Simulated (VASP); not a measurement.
HfSi3O2:

```
CELL_PARAMETERS angstrom
5.28020 0.00000 0.00000
-2.64010 4.57279 0.00000
0.00000 0.00000 3.18096
ATOMIC_POSITIONS crystal
Hf 0.00000 0.00000 0.00000
Si 0.50000 0.00000 0.50000
Si 0.50000 0.50000 0.50000
Si 0.00000 0.50000 0.50000
O 0.33333 0.66667 0.00000
O 0.66667 0.33333 0.00000
```

The cell was generated, and may not be a known phase.

- Program: VASP 6.6.1
- Task: relaxation of cell and atoms
- Functional: PBE
- Potentials or basis: VASP PAW PBE potentials, release 64 (Hf_pv, Si, O)
- Cutoff: 600 eV
- k mesh: 4 × 4 × 5
- Occupations: gaussian, width 0.2 eV
- Spin: no spin polarisation

At the start: pressure 7.6 GPa; volume 12.80 Å³/atom.

**Question.** Where does the relaxation end?

**Answer.** Over 9 steps the energy falls by 144.2 meV/atom and the volume is 13.71 Å³/atom (+7.1 %); space group P6/mmm (No. 191, to 0.1 Å) before and after.

Step by step:
| step | energy change (eV) | largest force (eV/Å) | pressure (GPa) | volume (Å³) |
| --- | --- | --- | --- | --- |
| 1 | 0.0000 | 0.0000 | 7.60 | 76.81 |
| 2 | -0.3321 | 0.0000 | -2.16 | 83.69 |
| 3 | -0.3593 | 0.0000 | -6.36 | 87.50 |
| 4 | -0.5532 | 0.0000 | -7.38 | 88.52 |
| 5 | -0.6375 | 0.0000 | -7.97 | 89.19 |
| 6 | -0.5957 | 0.0000 | -8.68 | 90.21 |
| 7 | -0.6531 | 0.0000 | -8.21 | 89.47 |
| 8 | -0.8441 | 0.0000 | -2.81 | 84.36 |
| 9 | -0.8653 | 0.0000 | -0.12 | 82.28 |

Final structure:
```
Hf Si O
1.0
     5.79778    0.00000    0.00000
    -2.89889    5.02102    0.00000
     0.00000    0.00000    2.82652
Hf Si O
1 3 2
Cartesian
  0.0000 0.0000 0.0000
  2.8989 0.0000 1.4133
  1.4494 2.5105 1.4133
  -1.4494 2.5105 1.4133
  0.0000 3.3473 0.0000
  2.8989 1.6737 0.0000
```

Caveat: the k points lie up to 0.44 Å⁻¹ apart in the final cell.

The PBE cell relaxation behind this (6 atoms in its input) took 3.3 min of wall time on one MPI rank of Intel Xeon 8481C. Command: `mpirun -np 1 vasp_std > vasp.out`. The host was shared with other jobs, which can slow a run.
